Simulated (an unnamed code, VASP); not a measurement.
## One calculation of CuH2, two programs

```
CELL_PARAMETERS angstrom
4.34142 0.00000 0.00000
0.00000 4.34142 0.00000
0.00000 0.00000 3.14128
ATOMIC_POSITIONS crystal
Cu 0.00000 0.00000 0.97740
Cu 0.50000 0.50000 0.97740
H 0.30270 0.80270 0.04774
H 0.69730 0.19730 0.04774
H 0.19730 0.30270 0.04774
H 0.80270 0.69730 0.04774
```

Alike in both runs: task single point; functional PBE; k mesh 4 × 4 × 6; occupations gaussian, width 0.1 eV; no spin polarisation.

```csv
,VASP,unnamed code
version,VASP 6.6.1,unnamed code
potentials or method,"VASP PAW PBE potentials, release 64 (Cu, H)","scalar-relativistic, plane waves, PAW"
plane-wave cutoff (eV),520,420
valence electrons in the cell,26,42
```

The unnamed code gave:

- gap on the k mesh at the Fermi level (eV): none
- pressure (GPa): 1.2
- traceless stress, the component that is largest in VASP (GPa): -4.03
- rms of the force components (eV/Å): 0.088

Question: Estimate VASP's values.

Answer: gap on the k mesh at the Fermi level (eV): none; pressure (GPa): 1.2; traceless stress, the component that is largest in VASP (GPa): -4.23; rms of the force components (eV/Å): 0.081.

Atom by atom the forces differ by 0.006 eV/Å (rms over components). A gap of «none» marks a metal or a gap that the smearing closes. With one functional, cell and mesh, what is left measures potentials, basis and numerics. VASP's potentials hold 26 valence electrons a cell and the unnamed code's 42, so a difference there can come from the potentials and not from the codes.

The k mesh is coarse, so the values compare programs but aren't converged.

Time and hardware:

|  | VASP | unnamed code |
| --- | --- | --- |
| wall time | not given | 2.5 s |
| run on | 1 core | 1 thread |
| processor | Intel Xeon 6975P-C (Granite Rapids) | Intel Xeon Platinum 8488C (Sapphire Rapids) |
| launch command | `mpirun -np 1 vasp_std > vasp.out` | `dft run input.yaml --threads 1 --pin off --max-ram 2560MiB --backend cpu --events-out ev --progress --plain --runs-dir out` |

Each time is that of a single run on a shared host, so it is rough. A time includes anything else that the run computed. The unnamed code was a development build.
